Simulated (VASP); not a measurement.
# Cr (Fmmm) in VASP: further runs

Cr is run at these levels: PBEsol; tasks: single point.

Program: VASP 6.6.1. These are calculated values, not measurements. Logs are shortened: lines on timing, memory, paths and dates and some standing lists are left out, and cuts for length are marked.

### 1 The cell of the first run

It takes space group Fmmm (No. 69, orthorhombic). Conventional cell: a = 2.736 Å, b = 3.936 Å, c = 8.619 Å, α = 90.00°, β = 90.00°, γ = 90.00°. Within 3.0 Å of Cr (site symmetry mm2) lie 11 Cr at 2.26 to 2.84 Å.

### 2 Single point, PBEsol

Contents of INCAR:

```
PREC = Accurate
ENCUT = 520
EDIFF = 1E-6
ISMEAR = 0
SIGMA = 0.1
LREAL = F
LASPH = T
NELM = 100
ALGO = Fast
ISIF = 2
LWAVE = F
LCHARG = T
GGA = PS
LELF = T
LVHAR = T
NBANDS = 19
```

Contents of KPOINTS:

```
Automatic mesh
0
Gamma
  26 26 26
```

Contents of POSCAR:

```
Cr
1.0
    0.0000000000      1.9679767942      4.3094080050
    1.3678514547      0.0000000000      4.3094080050
    1.3678514547      1.9679767942      0.0000000000
Cr
2
Direct
    0.1312903353      0.1312903353      0.8687096647
    0.8687096647      0.8687096647      0.1312903353
```

Potentials or basis: VASP PAW PBE potentials, release 64 (Cr_pv).

On the command line:

```bash
cat potpaw_PBE.64/Cr_pv/POTCAR > POTCAR
mpirun -np 1 vasp_std > vasp.out
```

OUTCAR:

```text
PREC = Accurate
   ENCUT = 520
   EDIFF = 1E-6
   ISMEAR = 0
   LREAL = F
   LASPH = T
   NELM = 100
   ISIF = 2
   GGA = PS

 ion  position               nearest neighbor table
   1  0.131  0.131  0.869-   2 2.26   2 2.46   2 2.46   2 2.84   2 2.84
   2  0.869  0.869  0.131-   1 2.26   1 2.46   1 2.46   1 2.84   1 2.84

  LATTYP: Found a face centered orthorhombic cell.
 ALAT       =     2.7357029094
 B/A-ratio  =     1.4387357541
 C/A-ratio  =     3.1504941492

  Lattice vectors:

 A1 = (   0.0000000000,   1.9679767942,   4.3094080050)
 A2 = (   1.3678514547,   0.0000000000,   4.3094080050)
 A3 = (   1.3678514547,   1.9679767942,   0.0000000000)

Analysis of symmetry for initial positions (statically):
=====================================================================
 Subroutine PRICEL returns:
 Original cell was already a primitive cell.

 Routine SETGRP: Setting up the symmetry group for a
 face centered orthorhombic supercell.

 Subroutine GETGRP returns: Found  8 space group operations
 (whereof  8 operations were pure point group operations)
 out of a pool of  8 trial point group operations.

The static configuration has the point symmetry D_2h.

Analysis of symmetry for dynamics (positions and initial velocities):
=====================================================================
 Subroutine PRICEL returns:
 Original cell was already a primitive cell.

 Routine SETGRP: Setting up the symmetry group for a
 face centered orthorhombic supercell.

 Subroutine GETGRP returns: Found  8 space group operations
 (whereof  8 operations were pure point group operations)
 out of a pool of  8 trial point group operations.

The dynamic configuration has the point symmetry D_2h.

 Subroutine INISYM returns: Found  8 space group operations
 (whereof  8 operations are pure point group operations),
 and found     1 'primitive' translations

----------------------------------------------------------------------------------------

                                     Primitive cell

  volume of cell :      23.2010

  direct lattice vectors                    reciprocal lattice vectors
     0.000000000  1.967976794  4.309408005    -0.365536768  0.254068037  0.116025217
     1.367851455  0.000000000  4.309408005     0.365536768 -0.254068037  0.116025217
     1.367851455  1.967976794  0.000000000     0.365536768  0.254068037 -0.116025217

  length of vectors
     4.737502508  4.521284658  2.396653973     0.460032115  0.460032115  0.460032115

  position of ions in fractional coordinates (direct lattice)
     0.131290335  0.131290335  0.868709665
     0.868709665  0.868709665  0.131290335

  ion indices of the primitive-cell ions
   primitive index   ion index
                 1           1
                 2           2

----------------------------------------------------------------------------------------

 KPOINTS: Automatic mesh

Automatic generation of k-mesh.
 Grid dimensions read from file:
 generate k-points for:   26   26   26

 Generating k-lattice:

  Cartesian coordinates                     Fractional coordinates (reciprocal lattice)
    -0.014059106  0.009771848  0.004462508     0.038461538  0.000000000  0.000000000
     0.014059106 -0.009771848  0.004462508     0.000000000  0.038461538  0.000000000
     0.014059106  0.009771848 -0.004462508     0.000000000  0.000000000  0.038461538

  Length of vectors
     0.017693543  0.017693543  0.017693543

  Shift w.r.t. Gamma in fractional coordinates (k-lattice)
     0.000000000  0.000000000  0.000000000

 Subroutine IBZKPT returns following result:
 ===========================================

 Found   2471 irreducible k-points:

 Following reciprocal coordinates:
            Coordinates               Weight
  0.000000  0.000000  0.000000      1.000000
  0.038462  0.000000  0.000000      8.000000
  0.076923  0.000000  0.000000      8.000000
  0.115385  0.000000  0.000000      8.000000
  0.153846  0.000000  0.000000      8.000000
  0.192308  0.000000  0.000000      8.000000
[... 16 lines left out ...]
  0.346154  0.038462  0.000000      8.000000
  0.384615  0.038462  0.000000      8.000000
 [... further k-points ...]
   k-points           NKPTS =   2471   k-points in BZ     NKDIM =   2471   number of bands    NBANDS=     19
   number of dos      NEDOS =    301   number of ions     NIONS =      2
   total plane-waves  NPLWV =  23328
   dimension x,y,z NGX =    36 NGY =   36 NGZ =   18
   dimension x,y,z NGXF=    72 NGYF=   72 NGZF=   36
   ions per type =               2
   NGX,Y,Z   is equivalent  to a cutoff of  12.63, 13.24, 12.49 a.u.
   NGXF,Y,Z  is equivalent  to a cutoff of  25.27, 26.47, 24.97 a.u.
 SYSTEM =  unknown system
   PREC   = accura    normal or accurate (medium, high low for compatibility)
   ISTART =      0    job   : 0-new  1-cont  2-samecut
   ICHARG =      2    charge: 1-file 2-atom 10-const
   ISPIN  =      1    spin polarized calculation?
   LNONCOLLINEAR =      F non collinear calculations
   LSORBIT =      F    spin-orbit coupling
   LASPH  =      T    aspherical Exc in radial PAW
   ENCUT  =  520.0 eV  38.22 Ry    6.18 a.u.   8.81  8.41  4.46*2*pi/ulx,y,z
   NELM   =    100;   NELMIN=  2; NELMDL= -5     # of ELM steps
   EDIFF  = 0.1E-05   stopping-criterion for ELM
   LREAL  =      F    real-space projection
   EDIFFG = 0.1E-04   stopping-criterion for IOM
   NSW    =      0    number of steps for IOM
   IBRION =     -1    ionic relax: 0-MD 1-quasi-New 2-CG
   NFREE  =      0    steps in history (QN), initial steepest desc. (CG)
   ISIF   =      2    stress and relaxation
   ISYM   =      2    0-nonsym 1-usesym 2-fastsym
   POTIM  = 0.5000    time-step for ionic-motion
   TEBEG  =    0.0;   TEEND  =   0.0 temperature during run
   PSTRESS=    0.0 pullay stress
   NELECT =      24.0000    total number of electrons
   NUPDOWN=      -1.0000    fix difference up-down
   EMIN   =  10.00;   EMAX   =-10.00  energy-range for DOS
   EFERMI =   0.00;   METHOD = LEGACY
   ISMEAR =     0;   SIGMA  =   0.10  broadening in eV -4-tet -1-fermi 0-gaus
   EFERMI_NEDOS =   21; number of points for ismear=-14 and -15
   IALGO  =     68    algorithm
   IMIX   =      4    mixing-type and parameters
     AMIX     =   0.40;   BMIX     =  1.00
     AMIX_MAG =   1.60;   BMIX_MAG =  1.00
  volume/ion in A,a.u.               =      11.60        78.28
  Fermi-wavevector in a.u.,A,eV,Ry     =   1.655680  3.128782 37.297328  2.741276
  Thomas-Fermi vector in A             =   2.743735
   LORBIT       =      0    0 simple, 1 ext, 2 COOP (PROOUT), +10 PAW based schemes
   GGA     = PS    functional components
   LHFCALC =     F    Hartree Fock is set to
   AEXX    =    0.0000 exact exchange contribution
   IVDW    =     0    specifies the selected vdW correction
   LEPSILON=     F    determine dielectric tensor
   LRPA    =     F    only Hartree local field effects (RPA)
 non-spin polarized calculation
 RMM-DIIS sequential band-by-band and
 Gauss-broadening in eV      SIGMA  =   0.10
  energy-cutoff  :      520.00
  volume of cell :       23.20
 maximum number of plane-waves:       642
   NGX = 17   NGY = 17   NGZ =  9

 number of electron      23.9999994 magnetization

 Free energy of the ion-electron system (eV)
  ---------------------------------------------------
  ext. energy  EPLUGINS =         0.00000000
  ---------------------------------------------------
  free energy    TOTEN  =       -19.49823200 eV

  energy without entropy =      -19.48937454  energy(sigma->0) =      -19.49380327

 E-fermi :  10.7887     XC(G=0): -13.7463

 val. band max:       10.7886055803   @ k =   0.3077  -0.1923   0.1923
 cond. band min:      10.7892363688   @ k =   0.3077   0.0385   0.1538
 fundamental gap:      0.0006307884
 Fermi energy:        10.7887101738

 k-point     1 :       0.0000    0.0000    0.0000
  band No.  band energies     occupation
      1     -32.6778      2.00000
      2     -31.7287      2.00000
      3     -31.6614      2.00000
      4     -31.5480      2.00000
      5     -31.4953      2.00000
      6     -31.4870      2.00000
[... 11 lines left out ...]
     18      12.8781      0.00000
     19      19.5711      0.00000

 k-point     2 :       0.0385    0.0000    0.0000
  band No.  band energies     occupation
      1     -32.6734      2.00000
      2     -31.7367      2.00000
      3     -31.6683      2.00000
      4     -31.5552      2.00000
      5     -31.4984      2.00000
      6     -31.4910      2.00000
[... 11 lines left out ...]
     18      12.8650      0.00000
     19      19.5864      0.00000

 k-point     3 :       0.0769    0.0000    0.0000
  band No.  band energies     occupation
      1     -32.6603      2.00000
      2     -31.7620      2.00000
      3     -31.6927      2.00000
      4     -31.5723      2.00000
      5     -31.5141      2.00000
      6     -31.4947      2.00000
[... 11 lines left out ...]
     18      13.0263      0.00000
     19      19.6353      0.00000

 k-point     4 :       0.1154    0.0000    0.0000
  band No.  band energies     occupation
      1     -32.6395      2.00000
      2     -31.8076      2.00000
      3     -31.7404      2.00000
      4     -31.5900      2.00000
      5     -31.5373      2.00000
      6     -31.4979      2.00000
[... 11 lines left out ...]
     18      13.6521      0.00000
     19      19.7222      0.00000

 k-point     5 :       0.1538    0.0000    0.0000
  band No.  band energies     occupation
      1     -32.6121      2.00000
      2     -31.8755      2.00000
      3     -31.8098      2.00000
      4     -31.6051      2.00000
      5     -31.5604      2.00000
      6     -31.5022      2.00000
[... 11 lines left out ...]
     18      14.2781      0.00000
     19      19.8554      0.00000

 k-point     6 :       0.1923    0.0000    0.0000
  band No.  band energies     occupation
      1     -32.5799      2.00000
      2     -31.9639      2.00000
      3     -31.8931      2.00000
      4     -31.6202      2.00000
      5     -31.5785      2.00000
      6     -31.5079      2.00000
[... 11 lines left out ...]
     18      14.8625      0.00000
     19      20.0451      0.00000

 k-point     7 :       0.2308    0.0000    0.0000
  band No.  band energies     occupation
      1     -32.5460      2.00000
      2     -32.0661      2.00000
      3     -31.9824      2.00000
      4     -31.6371      2.00000
      5     -31.5906      2.00000
      6     -31.5153      2.00000
[... 11 lines left out ...]
     18      15.3715      0.00000
     19      20.2959      0.00000

 k-point     8 :       0.2692    0.0000    0.0000
  band No.  band energies     occupation
      1     -32.5144      2.00000
      2     -32.1737      2.00000
      3     -32.0695      2.00000
      4     -31.6551      2.00000
      5     -31.5982      2.00000
      6     -31.5241      2.00000
[... 256 lines left out ...]
 k-point    20 :       0.2308    0.0385    0.0000
  band No.  band energies     occupation
      1     -32.5596      2.00000
      2     -31.9753      2.00000
      3     -31.8822      2.00000
      4     -31.6249      2.00000
      5     -31.5748      2.00000
      6     -31.5285      2.00000
[... 11 lines left out ...]
     18      14.6542      0.00000
     19      20.4199      0.00000

 k-point    21 :       0.2692    0.0385    0.0000
  band No.  band energies     occupation
      1     -32.5242      2.00000
      2     -32.0780      2.00000
      3     -31.9706      2.00000
      4     -31.6442      2.00000
      5     -31.5852      2.00000
      6     -31.5368      2.00000
[... 11 lines left out ...]
     18      15.0857      0.00000
     19      20.7411      0.00000

 k-point    22 :       0.3077    0.0385    0.0000
  band No.  band energies     occupation
      1     -32.4925      2.00000
      2     -32.1857      2.00000
      3     -32.0567      2.00000
      4     -31.6640      2.00000
      5     -31.5917      2.00000
      6     -31.5458      2.00000
[... 11 lines left out ...]
     18      15.4252      0.00000
     19      21.0795      0.00000

 k-point    23 :       0.3462    0.0385    0.0000
  band No.  band energies     occupation
      1     -32.4713      2.00000
      2     -32.2908      2.00000
      3     -32.1299      2.00000
      4     -31.6828      2.00000
      5     -31.5960      2.00000
      6     -31.5552      2.00000
[... 11 lines left out ...]
     18      15.6706      0.00000
     19      21.2032      0.00000

 k-point    24 :       0.3846    0.0385    0.0000
  band No.  band energies     occupation
      1     -32.4690      2.00000
      2     -32.3866      2.00000
      3     -32.1787      2.00000
      4     -31.6999      2.00000
      5     -31.5986      2.00000
      6     -31.5642      2.00000
[... 11 lines left out ...]
     18      15.8263      0.00000
     19      20.7586      0.00000

 [... further k-points ...]

------------------------ aborting loop because EDIFF is reached ----------------------------------------

  FORCE on cell =-STRESS in cart. coord.  units (eV):
  Direction    XX          YY          ZZ          XY          YZ          ZX
  --------------------------------------------------------------------------------------
  -------------------------------------------------------------------------------------
  Total       -0.0594882     -0.0609814     -0.0044425     -0.0000000      0.0000000      0.0000000
  in kB       -4.1080419     -4.2111540     -0.3067854     -0.0000000      0.0000000      0.0000000
  external PRESSURE =      -2.8753271 kB  Pullay stress =       0.0000000 kB

 VOLUME and BASIS-vectors are now :
 -----------------------------------------------------------------------------
  energy-cutoff  :      520.00
  volume of cell :       23.20
      direct lattice vectors                 reciprocal lattice vectors
     0.000000000  1.967976794  4.309408005    -0.365536768  0.254068037  0.116025217
     1.367851455  0.000000000  4.309408005     0.365536768 -0.254068037  0.116025217
     1.367851455  1.967976794  0.000000000     0.365536768  0.254068037 -0.116025217

 POSITION                                       TOTAL-FORCE (eV/Angst)
 -----------------------------------------------------------------------------------
      1.36785      1.96798      1.13157         0.000000      0.000000      0.017196
      1.36785      1.96798      7.48725         0.000000     -0.000000     -0.017196
 -----------------------------------------------------------------------------------
    total drift:                                0.000000     -0.000000      0.000000

  FREE ENERGIE OF THE ION-ELECTRON SYSTEM (eV)
  ---------------------------------------------------
  free  energy   TOTEN  =       -19.4982319980 eV

  energy  without entropy=      -19.4893745386  energy(sigma->0) =      -19.49380327
```

It took 10 min on 1 thread of Intel Xeon 6975P-C (Granite Rapids), shared host; peak memory 0.91 GiB.

Results:

```yaml
Free_energy: -19.4982 eV
Pressure: -0.3 GPa
Largest_force: 0.017 eV/Å
Band_gap_on_the_k_mesh: zero (bands 12 and 13 overlap by 1.36 eV)
```

Forces on the atoms (eV/Å):
```
Cr   0.000  0.000  0.017
Cr   0.000  0.000 -0.017
```

Levels at points of the mesh, in eV from the Fermi level:
| k point | band 8 | band 9 | band 10 | band 11 | band 12 | band 13 | band 14 | band 15 | band 16 | band 17 |
| --- | --- | --- | --- | --- | --- | --- | --- | --- | --- | --- |
| (0.00, 0.00, 0.00) | -3.79 | -2.16 | -1.83 | -1.54 | 0.09 | 0.82 | 0.88 | 1.14 | 1.21 | 1.45 |
| (0.50, 0.00, 0.00) | -4.00 | -2.72 | -2.51 | -0.36 | 0.14 | 0.73 | 1.82 | 2.14 | 2.26 | 4.05 |
| (0.50, 0.50, 0.00) | -5.76 | -2.72 | -2.21 | -1.12 | -0.48 | -0.19 | 0.98 | 1.03 | 1.14 | 2.24 |
| (0.50, 0.00, 0.50) | -4.44 | -3.52 | -0.84 | -0.47 | 0.19 | 1.13 | 1.62 | 3.10 | 3.18 | 3.25 |
| (0.00, 0.50, 0.50) | -3.36 | -2.94 | -2.66 | -1.82 | -0.25 | 1.88 | 2.19 | 3.01 | 3.27 | 6.20 |

Caveat: the PAW data sets were made with another functional, which shifts forces and pressure a little; the run has no spin polarisation. Spin polarisation is off, so any magnetic state and its effect on volume and gap are missing.

### 3 Single point, PBEsol

Contents of INCAR:

```
ALGO = Normal
EDIFF = 1E-6
ENCUT = 700
GGA = PS
GGA_COMPAT = False
ISIF = 2
ISMEAR = 0
LASPH = True
LCHARG = False
LREAL = False
LWAVE = False
NBANDS = 21
NELM = 120
PREC = Accurate
SIGMA = 0.1
```

Contents of KPOINTS:

```
k-points
0
Gamma
  8 8 8
```

Contents of POSCAR:

```
Cr
1.0
    0.0000000000      1.9679603613      4.2919206281
    1.3748338084      0.0000000000      4.2919206281
    1.3748338084      1.9679603613      0.0000000000
Cr
2
Direct
    0.1317571488      0.1317571488      0.8682428512
    0.8682428512      0.8682428512      0.1317571488
```

Potentials or basis: VASP PAW PBE potentials, release 64 (Cr_sv).

On the command line:

```bash
cat potpaw_PBE.64/Cr_sv/POTCAR > POTCAR
mpirun -np 1 vasp_std > vasp.out
```

It took 1.7 min on 1 thread of AMD EPYC 9R14 (Zen 4), shared host; peak memory 0.18 GiB.

The run converged. Its results:

```
Free energy            : -19.6496 eV
Pressure               : -0.9 GPa
Largest force          : 0.007 eV/Å
Band gap on the k mesh : zero (bands 14 and 15 overlap by 1.07 eV)
```

Forces in eV/Å, atoms in the order of the input:
```
Cr   0.000  0.000 -0.007
Cr   0.000  0.000  0.007
```

Stress tensor (GPa, compression positive):
```
-0.86  0.00  0.00
 0.00 -0.70  0.00
 0.00  0.00 -1.08
```

Levels at points of the mesh, in eV from the Fermi level:
| k point | band 10 | band 11 | band 12 | band 13 | band 14 | band 15 | band 16 | band 17 | band 18 | band 19 |
| --- | --- | --- | --- | --- | --- | --- | --- | --- | --- | --- |
| (0.00, 0.00, 0.00) | -3.84 | -2.16 | -1.90 | -1.58 | 0.09 | 0.82 | 0.82 | 1.10 | 1.22 | 1.44 |
| (0.50, 0.00, 0.00) | -4.05 | -2.74 | -2.54 | -0.45 | 0.13 | 0.70 | 1.77 | 2.08 | 2.23 | 4.03 |
| (0.50, 0.50, 0.00) | -5.82 | -2.77 | -2.28 | -1.15 | -0.44 | -0.26 | 0.98 | 0.99 | 1.15 | 2.22 |
| (0.50, 0.00, 0.50) | -4.49 | -3.56 | -0.84 | -0.56 | 0.17 | 1.15 | 1.54 | 3.07 | 3.16 | 3.22 |
| (0.00, 0.50, 0.50) | -3.39 | -3.00 | -2.67 | -1.92 | -0.28 | 1.90 | 2.20 | 2.98 | 3.25 | 6.16 |

Caveat: the k points lie up to 0.36 Å⁻¹ apart, too coarse for converged energies and pressures of a metal; the PAW data sets were made with another functional, which shifts forces and pressure a little; the run has no spin polarisation.
